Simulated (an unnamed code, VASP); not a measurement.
# MgO in VASP and in the unnamed code

Contents of INCAR:

```
ALGO = Normal
EDIFF = 1E-6
ENCUT = 600
GGA = PE
GGA_COMPAT = F
ISIF = 2
ISMEAR = 0
LASPH = T
LCHARG = F
LREAL = F
LWAVE = F
NBANDS = 16
NELM = 120
PREC = Accurate
SIGMA = 0.05
```

KPOINTS

```
k-points
0
Gamma
  9 9 6
```

The input POSCAR:

```
MgO
1.0
    3.3449000000      0.0000000000      0.0000000000
   -1.6724500000      2.8967683731      0.0000000000
    0.0000000000      0.0000000000      4.3976000000
Mg O
2 2
Direct
    0.6666666667      0.3333333333      0.7500000000
    0.3333333333      0.6666666667      0.2500000000
    0.6666666667      0.3333333333      0.2500000000
    0.3333333333      0.6666666667      0.7500000000
```

Input for the unnamed code:

```yaml
crystal:
  lattice:
    - [3.3449, 0.0, 0.0]
    - [-1.67245, 2.8967683731, 0.0]
    - [0.0, 0.0, 4.3976]
  atoms:
    - { symbol: Mg, position: [0.6666666667, 0.3333333333, 0.75] }
    - { symbol: Mg, position: [0.3333333333, 0.6666666667, 0.25] }
    - { symbol: O, position: [0.6666666667, 0.3333333333, 0.25] }
    - { symbol: O, position: [0.3333333333, 0.6666666667, 0.75] }
basis:
  ecutwfc: 520.0
kpoints:
  mp_grid: { grid: [9, 9, 6] }
hamiltonian:
  xc: pbe
scf:
  occupations: { method: gaussian, width: 0.05 }
output:
  forces: true
  stress: true
  eigenvalues: true
```

Alike in both runs: task single point; functional PBE; k mesh 9 × 9 × 6; occupations gaussian, width 0.05 eV; no spin polarisation.

```csv
,VASP,unnamed code
version,VASP 6.6.1,unnamed code
potentials or method,"VASP PAW PBE potentials, release 64 (Mg, O)","scalar-relativistic, plane waves, PAW"
plane-wave cutoff (eV),600,520
valence electrons in the cell,16,32
```

The unnamed code gave:

| Property | Result |
| --- | --- |
| gap on the k mesh at the Fermi level (eV) | 3.54 |
| least direct gap on the mesh (eV) | 3.54 |
| pressure (GPa) | 11.1 |
| traceless stress, the component that is largest in VASP (GPa) | -11.10 |

Task: Estimate VASP's values.

Result: gap on the k mesh at the Fermi level (eV): 3.52; least direct gap on the mesh (eV): 3.52; pressure (GPa): 10.4; traceless stress, the component that is largest in VASP (GPa): -11.32.

VASP's potentials hold 16 valence electrons a cell and the unnamed code's 32, so a difference there can come from the potentials and not from the codes.

Time and hardware:

- unnamed code: 2.6 s of wall time on 1 thread of an Arm Neoverse V2, started by `dft run input.yaml --threads 1 --pin off --max-ram 2048MiB --backend cpu --events-out ev --progress --plain --runs-dir out`.

Each time is that of a single run on a host shared with other jobs, which can slow it. A run may also have computed things that aren't shown. The unnamed code was a development build. These times show the scale of the cost.
